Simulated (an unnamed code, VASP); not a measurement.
## NaP3 in VASP and in the unnamed code

```xyz
8
Lattice="5.9612 0.0000 0.0000 -2.9806 5.1625 0.0000 0.0000 0.0000 5.8494" Properties=species:S:1:pos:R:3 pbc="T T T"
Na    2.9806    1.7208    2.9247
Na    0.0000    3.4417    2.9247
P     1.9612    3.3970    0.5650
P     2.0387    0.0000    0.5650
P    -1.0194    1.7656    0.5650
P    -1.9612    3.3970    5.2844
P     3.9225    0.0000    5.2844
P     1.0194    1.7656    5.2844
```

Alike in both runs: task single point; functional PBE; k mesh 6 × 6 × 6; occupations gaussian, width 0.1 eV; no spin polarisation.

```csv
,VASP,unnamed code
version,VASP 6.6.1,unnamed code
potentials or method,"VASP PAW PBE potentials, release 64 (Na_pv, P)","scalar-relativistic, plane waves, PAW"
plane-wave cutoff (eV),520,420
valence electrons in the cell,44,48
```

|  | VASP | unnamed code | unnamed code less VASP |
| --- | --- | --- | --- |
| gap on the k mesh at the Fermi level (eV) | none | none | - |
| pressure (GPa) | -0.2 | 0.0 | +0.16 |
| traceless stress, the component that is largest in VASP (GPa) | 0.05 | 0.00 | -0.056 |
| rms of the force components (eV/Å) | 0.021 | 0.002 | -0.0189 |

Atom by atom the forces differ by 0.021 eV/Å (rms over components). A gap of «none» marks a metal or a gap that the smearing closes. VASP's potentials hold 44 valence electrons a cell and the unnamed code's 48, so a difference there can come from the potentials and not from the codes.

How long it took:

- unnamed code: 115 s of wall time on 1 thread of an Arm Neoverse V2, started by `dft run input.yaml --threads 1 --pin off --max-ram 2560MiB --backend cpu --events-out ev --progress --plain --runs-dir out`.

Each run was timed once on a host shared with other jobs, which can slow it. A time includes anything else that the run computed. The unnamed code was a development build. These times show the scale of the cost.
